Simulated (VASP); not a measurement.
# In in VASP: single point with PBE

Aim: the single point of In with PBE.

Program: VASP 6.6.1. These are calculated values, not measurements. Logs are shortened: lines on timing, memory, paths and dates and some standing lists are left out, and cuts for length are marked.

## Step 1: The cell of the first run

The cell holds a slab with vacuum, 3 atoms: a = 3.335 Å, b = 3.335 Å, c = 20.509 Å, α = 90.00°, β = 90.00°, γ = 120.00°.

## Step 2: Single point, PBE

File INCAR:

```
PREC = Accurate
ENCUT = 400
EDIFF = 1E-6
ISMEAR = -1
SIGMA = 0.05
LREAL = F
LASPH = T
NELM = 120
ALGO = Normal
ISIF = 2
LWAVE = F
LCHARG = F
GGA = PE
NBANDS = 26
GGA_COMPAT = F
NELMDL = -8
```

File KPOINTS:

```
Automatic mesh
0
Gamma
  9 9 1
```

File POSCAR:

```
In
1.0
    3.3354847820      0.0000000000      0.0000000000
   -1.6677423910      2.8886145552      0.0000000000
    0.0000000000      0.0000000000     20.5091429200
In
3
Direct
    0.3333333333      0.6666666667      0.3638476104
    0.6666666667      0.3333333333      0.5000000000
    0.3333333333      0.6666666667      0.6361523896
```

Potentials or basis: VASP PAW PBE potentials, release 64 (In_d).

Run with:

```sh
cat potpaw_PBE.64/In_d/POTCAR > POTCAR
mpirun -np 1 vasp_std > vasp.out
```

OUTCAR:

```text
PREC = Accurate
   ENCUT = 400
   EDIFF = 1E-6
   ISMEAR = -1
   LREAL = F
   LASPH = T
   NELM = 120
   ISIF = 2
   GGA = PE
   NELMDL = -8

 ion  position               nearest neighbor table
   1  0.333  0.667  0.364-   2 3.39   2 3.39   2 3.39
   2  0.667  0.333  0.500-   1 3.39   3 3.39   1 3.39   3 3.39   1 3.39   3 3.39
   3  0.333  0.667  0.636-   2 3.39   2 3.39   2 3.39

  LATTYP: Found a hexagonal cell.
 ALAT       =     3.3354847820
 C/A-ratio  =     6.1487742444

  Lattice vectors:

 A1 = (   3.3354847820,   0.0000000000,   0.0000000000)
 A2 = (  -1.6677423910,   2.8886145552,   0.0000000000)
 A3 = (   0.0000000000,   0.0000000000,  20.5091429200)

Analysis of symmetry for initial positions (statically):
=====================================================================
 Subroutine PRICEL returns:
 Original cell was already a primitive cell.

 Routine SETGRP: Setting up the symmetry group for a
 hexagonal supercell.

 Subroutine GETGRP returns: Found 12 space group operations
 (whereof 12 operations were pure point group operations)
 out of a pool of 24 trial point group operations.

The static configuration has the point symmetry D_3h.

Analysis of symmetry for dynamics (positions and initial velocities):
=====================================================================
 Subroutine PRICEL returns:
 Original cell was already a primitive cell.

 Routine SETGRP: Setting up the symmetry group for a
 hexagonal supercell.

 Subroutine GETGRP returns: Found 12 space group operations
 (whereof 12 operations were pure point group operations)
 out of a pool of 24 trial point group operations.

The dynamic configuration has the point symmetry D_3h.

 Subroutine INISYM returns: Found 12 space group operations
 (whereof 12 operations are pure point group operations),
 and found     1 'primitive' translations

----------------------------------------------------------------------------------------

                                     Primitive cell

  volume of cell :     197.6042

  direct lattice vectors                    reciprocal lattice vectors
     3.335484782  0.000000000  0.000000000     0.299806495  0.173093360  0.000000000
    -1.667742391  2.888614555  0.000000000     0.000000000  0.346186721  0.000000000
     0.000000000  0.000000000 20.509142920     0.000000000  0.000000000  0.048758742

  length of vectors
     3.335484782  3.335484782 20.509142920     0.346186721  0.346186721  0.048758742

  position of ions in fractional coordinates (direct lattice)
     0.333333333  0.666666667  0.363847610
     0.666666667  0.333333333  0.500000000
     0.333333333  0.666666667  0.636152390

  ion indices of the primitive-cell ions
   primitive index   ion index
                 1           1
                 2           2
                 3           3

----------------------------------------------------------------------------------------

 KPOINTS: Automatic mesh

Automatic generation of k-mesh.
 Grid dimensions read from file:
 generate k-points for:    9    9    1

 Generating k-lattice:

  Cartesian coordinates                     Fractional coordinates (reciprocal lattice)
     0.033311833  0.019232596  0.000000000     0.111111111  0.000000000  0.000000000
     0.000000000  0.038465191  0.000000000     0.000000000  0.111111111  0.000000000
     0.000000000  0.000000000  0.048758742     0.000000000  0.000000000  1.000000000

  Length of vectors
     0.038465191  0.038465191  0.048758742

  Shift w.r.t. Gamma in fractional coordinates (k-lattice)
     0.000000000  0.000000000  0.000000000

 Subroutine IBZKPT returns following result:
 ===========================================

 Found     12 irreducible k-points:

 Following reciprocal coordinates:
            Coordinates               Weight
  0.000000  0.000000  0.000000      1.000000
  0.111111  0.000000  0.000000      6.000000
  0.222222  0.000000  0.000000      6.000000
  0.333333  0.000000  0.000000      6.000000
  0.444444  0.000000  0.000000      6.000000
  0.111111  0.111111  0.000000      6.000000
  0.222222  0.111111  0.000000     12.000000
  0.333333  0.111111  0.000000     12.000000
  0.444444  0.111111  0.000000      6.000000
  0.222222  0.222222  0.000000      6.000000
  0.333333  0.222222  0.000000     12.000000
  0.333333  0.333333  0.000000      2.000000
   k-points           NKPTS =     12   k-points in BZ     NKDIM =     12   number of bands    NBANDS=     26
   number of dos      NEDOS =    301   number of ions     NIONS =      3
   total plane-waves  NPLWV =  80640
   dimension x,y,z NGX =    24 NGY =   24 NGZ =  140
   dimension x,y,z NGXF=    48 NGYF=   48 NGZF=  280
   ions per type =               3
   NGX,Y,Z   is equivalent  to a cutoff of  11.96, 11.96, 11.35 a.u.
   NGXF,Y,Z  is equivalent  to a cutoff of  23.92, 23.92, 22.70 a.u.
 SYSTEM =  unknown system
   PREC   = accura    normal or accurate (medium, high low for compatibility)
   ISTART =      0    job   : 0-new  1-cont  2-samecut
   ICHARG =      2    charge: 1-file 2-atom 10-const
   ISPIN  =      1    spin polarized calculation?
   LNONCOLLINEAR =      F non collinear calculations
   LSORBIT =      F    spin-orbit coupling
   LASPH  =      T    aspherical Exc in radial PAW
   ENCUT  =  400.0 eV  29.40 Ry    5.42 a.u.   5.44  5.44 33.45*2*pi/ulx,y,z
   NELM   =    120;   NELMIN=  2; NELMDL= -8     # of ELM steps
   EDIFF  = 0.1E-05   stopping-criterion for ELM
   LREAL  =      F    real-space projection
   EDIFFG = 0.1E-04   stopping-criterion for IOM
   NSW    =      0    number of steps for IOM
   IBRION =     -1    ionic relax: 0-MD 1-quasi-New 2-CG
   NFREE  =      0    steps in history (QN), initial steepest desc. (CG)
   ISIF   =      2    stress and relaxation
   ISYM   =      2    0-nonsym 1-usesym 2-fastsym
   POTIM  = 0.5000    time-step for ionic-motion
   TEBEG  =    0.0;   TEEND  =   0.0 temperature during run
   PSTRESS=    0.0 pullay stress
   NELECT =      39.0000    total number of electrons
   NUPDOWN=      -1.0000    fix difference up-down
   EMIN   =  10.00;   EMAX   =-10.00  energy-range for DOS
   EFERMI =   0.00;   METHOD = LEGACY
   ISMEAR =    -1;   SIGMA  =   0.05  broadening in eV -4-tet -1-fermi 0-gaus
   EFERMI_NEDOS =   21; number of points for ismear=-14 and -15
   IALGO  =     38    algorithm
   IMIX   =      4    mixing-type and parameters
     AMIX     =   0.40;   BMIX     =  1.00
     AMIX_MAG =   1.60;   BMIX_MAG =  1.00
  volume/ion in A,a.u.               =      65.87       444.50
  Fermi-wavevector in a.u.,A,eV,Ry     =   0.953157  1.801205 12.361000  0.908508
  Thomas-Fermi vector in A             =   2.081786
   LORBIT       =      0    0 simple, 1 ext, 2 COOP (PROOUT), +10 PAW based schemes
   GGA     = PE    functional components
   LHFCALC =     F    Hartree Fock is set to
   AEXX    =    0.0000 exact exchange contribution
   IVDW    =     0    specifies the selected vdW correction
   LEPSILON=     F    determine dielectric tensor
   LRPA    =     F    only Hartree local field effects (RPA)
 non-spin polarized calculation
  energy-cutoff  :      400.00
  volume of cell :      197.60
 maximum number of plane-waves:      3643
 NGX is ok and might be reduce to    24

 number of electron      38.9999977 magnetization

 Free energy of the ion-electron system (eV)
  ---------------------------------------------------
  ext. energy  EPLUGINS =         0.00000000
  ---------------------------------------------------
  free energy    TOTEN  =        -7.34135627 eV

  energy without entropy =       -7.32348856  energy(sigma->0) =       -7.33242242

 E-fermi :   0.7017     XC(G=0):  -4.8664

 val. band max:        0.6665377795   @ k =   0.3333   0.0000   0.0000
 cond. band min:       0.9115958929   @ k =   0.3333   0.3333   0.0000
 fundamental gap:      0.2450581134
 Fermi energy:         0.7017064935

 k-point     1 :       0.0000    0.0000    0.0000
  band No.  band energies     occupation
      1     -14.0226      2.00000
      2     -13.9964      2.00000
      3     -13.9964      2.00000
      4     -13.8985      2.00000
      5     -13.8963      2.00000
      6     -13.8489      2.00000
[... 18 lines left out ...]
     25       8.2902      0.00000
     26       8.9261      0.00000

 k-point     2 :       0.1111    0.0000    0.0000
  band No.  band energies     occupation
      1     -14.0215      2.00000
      2     -13.9896      2.00000
      3     -13.9635      2.00000
      4     -13.8970      2.00000
      5     -13.8768      2.00000
      6     -13.8463      2.00000
[... 18 lines left out ...]
     25       7.1033      0.00000
     26       8.2487      0.00000

 k-point     3 :       0.2222    0.0000    0.0000
  band No.  band energies     occupation
      1     -14.0601      2.00000
      2     -13.9417      2.00000
      3     -13.9350      2.00000
      4     -13.8792      2.00000
      5     -13.8669      2.00000
      6     -13.8561      2.00000
[... 18 lines left out ...]
     25       6.5710      0.00000
     26       6.6099      0.00000

 k-point     4 :       0.3333    0.0000    0.0000
  band No.  band energies     occupation
      1     -14.1055      2.00000
      2     -13.9886      2.00000
      3     -13.9288      2.00000
      4     -13.9019      2.00000
      5     -13.8823      2.00000
      6     -13.8656      2.00000
[... 18 lines left out ...]
     25       5.9622      0.00000
     26       6.2856      0.00000

 k-point     5 :       0.4444    0.0000    0.0000
  band No.  band energies     occupation
      1     -14.1350      2.00000
      2     -14.0256      2.00000
      3     -13.9450      2.00000
      4     -13.9343      2.00000
      5     -13.8982      2.00000
      6     -13.8782      2.00000
[... 18 lines left out ...]
     25       5.3979      0.00000
     26       6.7116      0.00000

 k-point     6 :       0.1111    0.1111    0.0000
  band No.  band energies     occupation
      1     -14.0219      2.00000
      2     -13.9896      2.00000
      3     -13.9172      2.00000
      4     -13.8963      2.00000
      5     -13.8491      2.00000
      6     -13.8420      2.00000
[... 18 lines left out ...]
     25       6.2881      0.00000
     26       6.4477      0.00000

 k-point     7 :       0.2222    0.1111    0.0000
  band No.  band energies     occupation
      1     -14.0541      2.00000
      2     -13.9613      2.00000
      3     -13.9470      2.00000
      4     -13.8760      2.00000
      5     -13.8493      2.00000
      6     -13.8447      2.00000
[... 18 lines left out ...]
     25       5.5013      0.00000
     26       5.8875      0.00000

 k-point     8 :       0.3333    0.1111    0.0000
  band No.  band energies     occupation
      1     -14.0879      2.00000
      2     -14.0053      2.00000
      3     -13.9269      2.00000
      4     -13.9037      2.00000
      5     -13.8734      2.00000
      6     -13.8676      2.00000
[... 18 lines left out ...]
     25       4.9912      0.00000
     26       5.9325      0.00000

 k-point     9 :       0.4444    0.1111    0.0000
  band No.  band energies     occupation
      1     -14.1014      2.00000
      2     -14.0236      2.00000
      3     -13.9292      2.00000
      4     -13.9153      2.00000
      5     -13.8832      2.00000
      6     -13.8781      2.00000
[... 18 lines left out ...]
     25       5.0240      0.00000
     26       5.2295      0.00000

 k-point    10 :       0.2222    0.2222    0.0000
  band No.  band energies     occupation
      1     -14.0144      2.00000
      2     -13.9862      2.00000
      3     -13.9504      2.00000
      4     -13.9144      2.00000
      5     -13.8177      2.00000
      6     -13.8034      2.00000
[... 18 lines left out ...]
     25       4.5299      0.00000
     26       4.8913      0.00000

 k-point    11 :       0.3333    0.2222    0.0000
  band No.  band energies     occupation
      1     -14.0052      2.00000
      2     -14.0026      2.00000
      3     -13.9374      2.00000
      4     -13.9184      2.00000
      5     -13.8109      2.00000
      6     -13.7967      2.00000
[... 18 lines left out ...]
     25       3.9540      0.00000
     26       5.3838      0.00000

 k-point    12 :       0.3333    0.3333    0.0000
  band No.  band energies     occupation
      1     -13.9883      2.00000
      2     -13.9647      2.00000
      3     -13.9175      2.00000
      4     -13.9039      2.00000
      5     -13.8797      2.00000
      6     -13.7763      2.00000
[... 18 lines left out ...]
     25       3.9040      0.00000
     26       4.9835      0.00000

------------------------ aborting loop because EDIFF is reached ----------------------------------------

  FORCE on cell =-STRESS in cart. coord.  units (eV):
  Direction    XX          YY          ZZ          XY          YZ          ZX
  --------------------------------------------------------------------------------------
  -------------------------------------------------------------------------------------
  Total       -0.5473930     -0.5473930     -0.0311989      0.0000000      0.0000000      0.0000000
  in kB       -4.4382706     -4.4382706     -0.2529612      0.0000000      0.0000000      0.0000000
  external PRESSURE =      -3.0431675 kB  Pullay stress =       0.0000000 kB

 VOLUME and BASIS-vectors are now :
 -----------------------------------------------------------------------------
  energy-cutoff  :      400.00
  volume of cell :      197.60
      direct lattice vectors                 reciprocal lattice vectors
     3.335484782  0.000000000  0.000000000     0.299806495  0.173093360  0.000000000
    -1.667742391  2.888614555  0.000000000     0.000000000  0.346186721  0.000000000
     0.000000000  0.000000000 20.509142920     0.000000000  0.000000000  0.048758742

 POSITION                                       TOTAL-FORCE (eV/Angst)
 -----------------------------------------------------------------------------------
     -0.00000      1.92574      7.46220         0.000000      0.000000     -0.002190
      1.66774      0.96287     10.25457         0.000000      0.000000      0.000000
     -0.00000      1.92574     13.04694        -0.000000     -0.000000      0.002190
 -----------------------------------------------------------------------------------
    total drift:                                0.000000     -0.000000     -0.000000

  FREE ENERGIE OF THE ION-ELECTRON SYSTEM (eV)
  ---------------------------------------------------
  free  energy   TOTEN  =        -7.3413562738 eV

  energy  without entropy=       -7.3234885632  energy(sigma->0) =       -7.33242242
```

It took 54 s on 1 thread of Intel Xeon 8481C, shared host; peak memory 0.24 GiB.

Results:

| Property | Result |
| --- | --- |
| Free energy | -7.3414 eV |
| Band gap on the k mesh | zero (an odd number of electrons rules out a gap without spin polarisation) |

Forces in eV/Å, atoms in the order of the input:
```
In   0.000  0.000 -0.002
In   0.000  0.000  0.000
In   0.000  0.000  0.002
```

Levels at points of the mesh, in eV from the Fermi level:
| k point | band 17 | band 18 | band 19 | band 20 | band 21 | band 22 |
| --- | --- | --- | --- | --- | --- | --- |
| (0.00, 0.00, 0.00) | -7.65 | -5.78 | -2.20 | 0.64 | 3.05 | 3.60 |

Caveat: there is no dipole correction, which matters where the two faces differ; spin-orbit coupling is left out, which moves the levels of the heavy elements.

The gap in the log of VASP goes by the Fermi energy; the results here count the filled bands.